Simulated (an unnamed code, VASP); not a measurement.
## One calculation of ZnO, two programs

```
Zn O
1.0
     3.12166    0.00000    0.00000
     0.00000    5.08434    0.00000
     0.00000    0.00000    5.63399
Zn O
4 4
Direct
  0.00000 0.00020 0.33333
  0.50000 0.00020 0.83333
  0.50000 0.50020 0.16667
  0.00000 0.50020 0.66667
  0.00000 0.62180 0.33333
  0.50000 0.62180 0.83333
  0.50000 0.12180 0.16667
  0.00000 0.12180 0.66667
```

Alike in both runs: task single point; functional LDA; k mesh 6 × 4 × 4; occupations gaussian, width 0.1 eV; no spin polarisation.

|  | VASP | unnamed code |
| --- | --- | --- |
| version | VASP 6.6.1 | unnamed code |
| potentials or method | VASP PAW LDA potentials, release 64 (Zn, O) | scalar-relativistic, plane waves, PAW |
| plane-wave cutoff (eV) | 600 | 420 |
| valence electrons in the cell | 72 | 72 |

The unnamed code gave:

| Property | Result |
| --- | --- |
| gap on the k mesh at the Fermi level (eV) | 0.77 |
| least direct gap on the mesh (eV) | 0.77 |
| pressure (GPa) | 2.4 |
| traceless stress, the component that is largest in VASP (GPa) | -5.14 |
| rms of the force components (eV/Å) | 0.206 |

Question: Which values does VASP return?

Answer: gap on the k mesh at the Fermi level (eV): 0.78; least direct gap on the mesh (eV): 0.78; pressure (GPa): 3.6; traceless stress, the component that is largest in VASP (GPa): -5.33; rms of the force components (eV/Å): 0.220.

LDA's correlation is that of Perdew and Zunger in VASP and of Perdew and Wang (1992) in the unnamed code. Atom by atom the forces differ by 0.015 eV/Å (rms over components).

Time and hardware:

- unnamed code: 5.2 s of wall time on 4 threads of an AMD EPYC (Zen 3), started by `dft run input.yaml --threads 4 --pin off --max-ram 8192MiB --backend cpu --events-out ev --progress --plain --runs-dir out`.

Each time is that of a single run on a shared host, so it is rough. A run may also have computed things that aren't shown. The unnamed code was a development build.
